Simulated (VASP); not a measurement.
# SiN (P6/mmm) in VASP: relaxation of cell and atoms with PBE

Aim: the relaxation of cell and atoms of SiN with PBE.

All numbers are computed with VASP 6.6.1; they aren't measurements. Logs are shortened: lines on timing, memory, paths and dates and some standing lists are left out, and cuts for length are marked.

## 1. The cell of the first run

It takes space group P6/mmm (No. 191, hexagonal). The conventional cell has a = 2.382 Å, b = 2.382 Å, c = 5.644 Å, α = 90.00°, β = 90.00°, γ = 120.00°. Within 3.1 Å of Si (site symmetry 6/mmm) lie 6 Si at 2.38 Å and 2 N at 2.82 Å. Within 3.1 Å of N (site symmetry 6/mmm) lie 6 N at 2.38 Å and 2 Si at 2.82 Å.

The cell was generated, and may not be a known phase.

## 2. Relaxation of cell and atoms, PBE

INCAR reads:

```
  PREC = Accurate
  ENCUT = 600
  EDIFF = 1E-7
  ISMEAR = 0
  SIGMA = 0.2
  LREAL = F
  LASPH = T
  NELM = 120
  ALGO = Normal
  ISIF = 3
  LWAVE = F
  LCHARG = F
  GGA = PE
  IBRION = 2
  NSW = 36
  EDIFFG = -0.08
  GGA_COMPAT = F
  NELMIN = 4
```

KPOINTS reads:

```
regular mesh
0
Gamma
  9 9 4
```

POSCAR reads:

```
SiN
1.0
    2.3816510000      0.0000000000      0.0000000000
   -1.1908255000      2.0625702700      0.0000000000
    0.0000000000      0.0000000000      5.6444630800
Si N
1 1
Direct
    0.0000000000      0.0000000000      0.0000000000
    0.0000000000      0.0000000000      0.5000000000
```

Potentials or basis: VASP PAW PBE potentials, release 64 (Si, N).

The run is started by

```sh
$ cat potpaw_PBE.64/Si/POTCAR potpaw_PBE.64/N/POTCAR > POTCAR
$ mpirun -np 1 vasp_std > vasp.out
```

OUTCAR:

```text
PREC = Accurate
   ENCUT = 600
   EDIFF = 1E-7
   ISMEAR = 0
   LREAL = F
   LASPH = T
   NELM = 120
   ISIF = 3
   GGA = PE
   IBRION = 2
   NSW = 36
   EDIFFG = -0.08
   NELMIN = 4

 ion  position               nearest neighbor table
   1  0.000  0.000  0.000-
   2  0.000  0.000  0.500-

  LATTYP: Found a hexagonal cell.
 ALAT       =     2.3816510000
 C/A-ratio  =     2.3699790943

  Lattice vectors:

 A1 = (   2.3816510000,   0.0000000000,   0.0000000000)
 A2 = (  -1.1908255000,   2.0625702700,   0.0000000000)
 A3 = (   0.0000000000,   0.0000000000,   5.6444630800)

Analysis of symmetry for initial positions (statically):
=====================================================================
 Subroutine PRICEL returns:
 Original cell was already a primitive cell.

 Routine SETGRP: Setting up the symmetry group for a
 hexagonal supercell.

 Subroutine GETGRP returns: Found 24 space group operations
 (whereof 24 operations were pure point group operations)
 out of a pool of 24 trial point group operations.

The static configuration has the point symmetry D_6h.

Analysis of symmetry for dynamics (positions and initial velocities):
=====================================================================
 Subroutine PRICEL returns:
 Original cell was already a primitive cell.

 Routine SETGRP: Setting up the symmetry group for a
 hexagonal supercell.

 Subroutine GETGRP returns: Found 24 space group operations
 (whereof 24 operations were pure point group operations)
 out of a pool of 24 trial point group operations.

The dynamic configuration has the point symmetry D_6h.

 Subroutine INISYM returns: Found 24 space group operations
 (whereof 24 operations are pure point group operations),
 and found     1 'primitive' translations

----------------------------------------------------------------------------------------

                                     Primitive cell

  volume of cell :      27.7274

  direct lattice vectors                    reciprocal lattice vectors
     2.381651000  0.000000000  0.000000000     0.419876800  0.242415983  0.000000000
    -1.190825500  2.062570270  0.000000000     0.000000000  0.484831966  0.000000000
     0.000000000  0.000000000  5.644463080     0.000000000  0.000000000  0.177164769

  length of vectors
     2.381651000  2.381651001  5.644463080     0.484831967  0.484831966  0.177164769

  position of ions in fractional coordinates (direct lattice)
     0.000000000  0.000000000  0.000000000
     0.000000000  0.000000000  0.500000000

  ion indices of the primitive-cell ions
   primitive index   ion index
                 1           1
                 2           2

----------------------------------------------------------------------------------------

 KPOINTS: regular mesh

Automatic generation of k-mesh.
 Grid dimensions read from file:
 generate k-points for:    9    9    4

 Generating k-lattice:

  Cartesian coordinates                     Fractional coordinates (reciprocal lattice)
     0.046652978  0.026935109  0.000000000     0.111111111 -0.000000000  0.000000000
     0.000000000  0.053870218  0.000000000     0.000000000  0.111111111  0.000000000
     0.000000000  0.000000000  0.044291192     0.000000000  0.000000000  0.250000000

  Length of vectors
     0.053870219  0.053870218  0.044291192

  Shift w.r.t. Gamma in fractional coordinates (k-lattice)
     0.000000000  0.000000000  0.000000000

 Subroutine IBZKPT returns following result:
 ===========================================

 Found     36 irreducible k-points:

 Following reciprocal coordinates:
            Coordinates               Weight
  0.000000  0.000000  0.000000      1.000000
  0.111111  0.000000  0.000000      6.000000
  0.222222 -0.000000  0.000000      6.000000
  0.333333  0.000000  0.000000      6.000000
  0.444444 -0.000000  0.000000      6.000000
  0.111111  0.111111  0.000000      6.000000
[... 16 lines left out ...]
  0.333333  0.222222  0.250000     24.000000
  0.333333  0.333333  0.250000      4.000000
 [... further k-points ...]
   k-points           NKPTS =     36   k-points in BZ     NKDIM =     36   number of bands    NBANDS=      8
   number of dos      NEDOS =    301   number of ions     NIONS =      2
   total plane-waves  NPLWV =  19200
   dimension x,y,z NGX =    20 NGY =   20 NGZ =   48
   dimension x,y,z NGXF=    40 NGYF=   40 NGZF=   96
   ions per type =               1   1
   NGX,Y,Z   is equivalent  to a cutoff of  13.96, 13.96, 14.14 a.u.
   NGXF,Y,Z  is equivalent  to a cutoff of  27.92, 27.92, 28.27 a.u.
 SYSTEM =  unknown system
   PREC   = accura    normal or accurate (medium, high low for compatibility)
   ISTART =      0    job   : 0-new  1-cont  2-samecut
   ICHARG =      2    charge: 1-file 2-atom 10-const
   ISPIN  =      1    spin polarized calculation?
   LNONCOLLINEAR =      F non collinear calculations
   LSORBIT =      F    spin-orbit coupling
   LASPH  =      T    aspherical Exc in radial PAW
   ENCUT  =  600.0 eV  44.10 Ry    6.64 a.u.   4.76  4.76 11.27*2*pi/ulx,y,z
   NELM   =    120;   NELMIN=  4; NELMDL= -5     # of ELM steps
   EDIFF  = 0.1E-06   stopping-criterion for ELM
   LREAL  =      F    real-space projection
   EDIFFG = -.8E-01   stopping-criterion for IOM
   NSW    =     36    number of steps for IOM
   IBRION =      2    ionic relax: 0-MD 1-quasi-New 2-CG
   NFREE  =      1    steps in history (QN), initial steepest desc. (CG)
   ISIF   =      3    stress and relaxation
   ISYM   =      2    0-nonsym 1-usesym 2-fastsym
   POTIM  = 0.5000    time-step for ionic-motion
   TEBEG  =    0.0;   TEEND  =   0.0 temperature during run
   PSTRESS=    0.0 pullay stress
   NELECT =       9.0000    total number of electrons
   NUPDOWN=      -1.0000    fix difference up-down
   EMIN   =  10.00;   EMAX   =-10.00  energy-range for DOS
   EFERMI =   0.00;   METHOD = LEGACY
   ISMEAR =     0;   SIGMA  =   0.20  broadening in eV -4-tet -1-fermi 0-gaus
   EFERMI_NEDOS =   21; number of points for ismear=-14 and -15
   IALGO  =     38    algorithm
   IMIX   =      4    mixing-type and parameters
     AMIX     =   0.40;   BMIX     =  1.00
     AMIX_MAG =   1.60;   BMIX_MAG =  1.00
  volume/ion in A,a.u.               =      13.86        93.56
  Fermi-wavevector in a.u.,A,eV,Ry     =   1.125086  2.126105 17.222515  1.265819
  Thomas-Fermi vector in A             =   2.261762
   LORBIT       =      0    0 simple, 1 ext, 2 COOP (PROOUT), +10 PAW based schemes
   GGA     = PE    functional components
   LHFCALC =     F    Hartree Fock is set to
   AEXX    =    0.0000 exact exchange contribution
   IVDW    =     0    specifies the selected vdW correction
   LEPSILON=     F    determine dielectric tensor
   LRPA    =     F    only Hartree local field effects (RPA)
 conjugate gradient relaxation of ions
 non-spin polarized calculation
 Gauss-broadening in eV      SIGMA  =   0.20
  energy-cutoff  :      600.00
  volume of cell :       27.73
 maximum number of plane-waves:       934
 NGX is ok and might be reduce to    20

--------------------------------------- Ionic step        1  -------------------------------------------

 number of electron       9.0000000 magnetization

 Free energy of the ion-electron system (eV)
  ---------------------------------------------------
  ext. energy  EPLUGINS =         0.00000000
  ---------------------------------------------------
  free energy    TOTEN  =        -8.65061611 eV

  energy without entropy =       -8.63247038  energy(sigma->0) =       -8.64154325

------------------------ aborting loop because EDIFF is reached ----------------------------------------

  FORCE on cell =-STRESS in cart. coord.  units (eV):
  Direction    XX          YY          ZZ          XY          YZ          ZX
  --------------------------------------------------------------------------------------
  -------------------------------------------------------------------------------------
  Total        0.3610202      0.3610202     -5.8053503     -0.0000000      0.0000000      0.0000000
  in kB       20.8608765     20.8608765   -335.4513191     -0.0000000      0.0000000      0.0000000
  external PRESSURE =     -97.9098554 kB  Pullay stress =       0.0000000 kB
[... 57 lines left out ...]
  energy  without entropy=       -9.7274495854  energy(sigma->0) =       -9.73238500

--------------------------------------- Ionic step        3  -------------------------------------------

 number of electron       9.0000001 magnetization

 E-fermi :  14.9917     XC(G=0): -13.4131

 val. band max:       14.9771377725   @ k =   0.3333   0.1111   0.2500
 cond. band min:      14.9961137664   @ k =   0.3333   0.0000   0.2500
 fundamental gap:      0.0189759939
 Fermi energy:        14.9916647490

 k-point     1 :       0.0000    0.0000    0.0000
  band No.  band energies     occupation
      1      -7.8020      2.00000
      2       7.3124      2.00000
      3      12.1464      2.00000
      4      12.5287      2.00000
      5      12.5287      2.00000
      6      26.7055      0.00000
      7      26.7056      0.00000
      8      31.6067      0.00000
[... 243 lines left out ...]
 k-point    24 :       0.3333    0.3333    0.2500
  band No.  band energies     occupation
      1      -2.3684      2.00000
      2       5.5950      2.00000
      3       5.5950      2.00000
      4       7.0728      2.00000
      5      16.4041      0.00000
      6      16.4041      0.00000
      7      26.4163      0.00000
      8      31.3153      0.00000

 [... further k-points ...]
[... 5 lines left out ...]
  --------------------------------------------------------------------------------------
  -------------------------------------------------------------------------------------
  Total       11.1053731     11.1053731    108.3086468      0.0000000     -0.0000000      0.0000000
  in kB     1362.2920551   1362.2920566  13286.1821208      0.0000000     -0.0000000      0.0000000
  external PRESSURE =    5336.9220775 kB  Pullay stress =       0.0000000 kB
[... 17 lines left out ...]
  FREE ENERGIE OF THE ION-ELECTRON SYSTEM (eV)
  ---------------------------------------------------
  free  energy   TOTEN  =         2.0275161396 eV

  energy  without entropy=        2.0547465687  energy(sigma->0) =        2.04113135

[... ionic steps 4 to 9 ...]

--------------------------------------- Ionic step       10  -------------------------------------------

 number of electron       9.0000000 magnetization

------------------------ aborting loop because EDIFF is reached ----------------------------------------

  FORCE on cell =-STRESS in cart. coord.  units (eV):
  Direction    XX          YY          ZZ          XY          YZ          ZX
  --------------------------------------------------------------------------------------
  -------------------------------------------------------------------------------------
  Total        0.4074237      0.4074237     -0.6943882      0.0000000     -0.0000000      0.0000000
  in kB       31.2111435     31.2111435    -53.1943827      0.0000000     -0.0000000      0.0000000
  external PRESSURE =       3.0759681 kB  Pullay stress =       0.0000000 kB
[... 57 lines left out ...]
  energy  without entropy=      -11.8013141677  energy(sigma->0) =      -11.81152518

--------------------------------------- Ionic step       12  -------------------------------------------

 number of electron       9.0000001 magnetization

 Free energy of the ion-electron system (eV)
  ---------------------------------------------------
  ext. energy  EPLUGINS =         0.00000000
  ---------------------------------------------------
  free energy    TOTEN  =       -11.82222257 eV

  energy without entropy =      -11.80224331  energy(sigma->0) =      -11.81223294

 E-fermi :   7.4392     XC(G=0): -11.4726

 val. band max:        7.3130981075   @ k =   0.3333   0.0000   0.0000
 cond. band min:       7.4882233160   @ k =   0.4444  -0.0000   0.5000
 fundamental gap:      0.1751252085
 Fermi energy:         7.4391953726

 k-point     1 :       0.0000    0.0000    0.0000
  band No.  band energies     occupation
      1      -9.6689      2.00000
      2       0.4214      2.00000
      3       1.4361      2.00000
      4       8.4262      0.00000
      5       8.4262      0.00000
      6      20.0128      0.00000
      7      20.6784      0.00000
      8      20.9079      0.00000
[... 243 lines left out ...]
 k-point    24 :       0.3333    0.3333    0.2500
  band No.  band energies     occupation
      1      -6.2660      2.00000
      2       1.2780      2.00000
      3       2.9719      2.00000
      4       2.9719      2.00000
      5       7.9740      0.00016
      6       7.9740      0.00016
      7      12.2986      0.00000
      8      19.6177      0.00000

 [... further k-points ...]
[... 5 lines left out ...]
  --------------------------------------------------------------------------------------
  -------------------------------------------------------------------------------------
  Total        0.0072853      0.0072853      0.0367073      0.0000000      0.0000000     -0.0000000
  in kB        0.5467839      0.5467839      2.7549991      0.0000000      0.0000000     -0.0000000
  external PRESSURE =       1.2828557 kB  Pullay stress =       0.0000000 kB
[... 17 lines left out ...]
  FREE ENERGIE OF THE ION-ELECTRON SYSTEM (eV)
  ---------------------------------------------------
  free  energy   TOTEN  =       -11.8222225747 eV

  energy  without entropy=      -11.8022433124  energy(sigma->0) =      -11.81223294

 reached required accuracy - stopping structural energy minimisation
```

It took 2.4 min on 1 thread of Intel Xeon 8481C, shared host; peak memory 0.15 GiB.

What came out:

```
Free energy                           : -11.8222 eV
Relaxed volume                        : 10.67 Å³/atom
Relaxed cell                          : a = 2.659 Å, b = 2.659 Å, c = 3.487 Å, α = 90.00°, β = 90.00°, γ = 120.00°
Space group after relaxing (to 0.1 Å) : P6/mmm (No. 191)
Pressure after relaxing               : 0.1 GPa
Band gap on the k mesh                : zero (an odd number of electrons rules out a gap without spin polarisation)
```

Stress tensor (GPa, compression positive):
```
0.05 0.00 0.00
0.00 0.05 0.00
0.00 0.00 0.28
```

Final structure:
```
Si N
1.0
     2.65893    0.00000    0.00000
    -1.32946    2.30270    0.00000
     0.00000    0.00000    3.48657
Si N
1 1
Cartesian
  0.0000 0.0000 0.0000
  0.0000 0.0000 1.7433
```

Levels at points of the mesh, in eV from the Fermi level:
| k point | band 1 | band 2 | band 3 | band 4 | band 5 | band 6 | band 7 | band 8 |
| --- | --- | --- | --- | --- | --- | --- | --- | --- |
| (0.00, 0.00, 0.00) | -17.11 | -7.02 | -6.00 | 0.99 | 0.99 | 12.57 | 13.24 | 13.47 |
| (0.00, 0.00, 0.50) | -15.83 | -12.26 | 0.29 | 1.17 | 1.17 | 8.35 | 14.21 | 14.62 |

Caveat: the volume moved by over 15 % at a fixed basis, so the end points are rough; an odd number of electrons without spin polarisation forces a metal; a magnetic or distorted state may lie lower.

The gap in the log of VASP goes by the Fermi energy; the results here count the filled bands.